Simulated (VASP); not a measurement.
Runs of VASP 6.6.1 on CsCl. The structure is that of space group Fm-3m (No. 225), or close to it. The cells are those of the table. 

```csv
level,potentials or basis,spin,fixed moment (μB),cell,k mesh,smearing,gap on the mesh (eV),pressure (GPa),moment (μB)
PBE,"VASP PAW PBE potentials, release 64 (Cs_sv, Cl)",off,-,"a = 4.959 Å, angles 60.0°, 2 atoms",2 × 2 × 2,methfessel-paxton 0.136057 eV,4.89,0.5,-
LDA,"VASP PAW LDA potentials, release 64 (Cs_sv, Cl)","collinear, ferromagnetic start",2.0,"a = 4.959 Å, angles 60.0°, 2 atoms",4 × 2 × 1,methfessel-paxton 0.1 eV,-,1.3,2.00
PBE,"VASP PAW PBE potentials, release 64 (Cs_sv, Cl)",off,-,"a = 4.959 Å, angles 60.0°, 2 atoms",1 × 1 × 1,gaussian 0.1 eV,4.25,8.0,-
PBE,"VASP PAW PBE potentials, release 64 (Cs_sv, Cl)","collinear, ferromagnetic start",-,"a = 4.959 Å, angles 60.0°, 2 atoms",1 × 1 × 1,methfessel-paxton 0.0680285 eV,4.20,8.0,0.09
LDA,"VASP PAW LDA potentials, release 64 (Cs_sv, Cl)",off,-,"a = 4.959 Å, angles 60.0°, 2 atoms",4 × 4 × 4,gaussian 0.1 eV,4.48,(b),-
PBE,"VASP PAW PBE potentials, release 64 (Cs_sv, Cl)",off,-,"a = 4.890 Å, angles 60.0°, 2 atoms",4 × 4 × 4,gaussian 0.1 eV,5.01,1.0,-
BLYP,"VASP PAW PBE potentials, release 64 (Cs_sv, Cl)",off,-,"a = 4.959 Å, angles 60.0°, 2 atoms",4 × 4 × 4,gaussian 0.1 eV,4.90,(a),-
LDA,"VASP PAW LDA potentials, release 64 (Cs_sv, Cl)","collinear, zero start",-,"a = 4.723 Å, angles 60.0°, 2 atoms",2 × 2 × 2,gaussian 0.1 eV,4.76,(c),0.00
PBE,"VASP PAW PBE potentials, release 64 (Cs_sv, Cl)","collinear, ferromagnetic start",-,"a = 4.959 Å, angles 60.0°, 2 atoms",1 × 1 × 1,fermi-dirac 0.1 eV,4.25,8.0,0.00
PBE,"VASP PAW PBE potentials, release 64 (Cs_sv, Cl)",off,-,"a = 4.959 Å, angles 60.0°, 2 atoms",4 × 4 × 4,tetrahedron,4.91,0.4,-
PBE,"VASP PAW PBE potentials, release 64 (Cs_sv, Cl)",off,-,"a = 4.959 Å, angles 60.0°, 2 atoms",3 × 3 × 3,gaussian 0.1 eV,4.92,0.4,-
LDA,"VASP PAW LDA potentials, release 64 (Cs_sv, Cl)",off,-,"a = 4.959 Å, angles 60.0°, 2 atoms",2 × 2 × 2,gaussian 0.1 eV,4.46,-1.6,-
```

Alike in all rows: task single point; cutoff (eV) 500.

**Question.** Estimate the missing entries.

**Answer.** (a) 1.2; (b) -1.7; (c) 0.8.

Caveats: some runs use coarse meshes; spin-orbit coupling is left out, which moves the levels of the heavy elements; the total moment is fixed, so each spin has its own Fermi level (some runs); the PAW data sets were made with another functional, which shifts forces and pressure a little (some runs).

A k mesh can miss the band edges, and the runs leave out spin-orbit coupling on Cs.

Wall-clock times with 2 atoms in the input: LDA single point (4 runs), 4.3 to 12 s each; PBE single point (7 runs), 4.5 to 16 s each; BLYP single point, 12 s. They ran on one MPI rank of Intel Xeon 6975P-C (Granite Rapids). Launch command of the longest: `mpirun -np 1 vasp_gam > vasp.out`. Each time covers all that its run computed. The hosts were shared, so the times are rough.
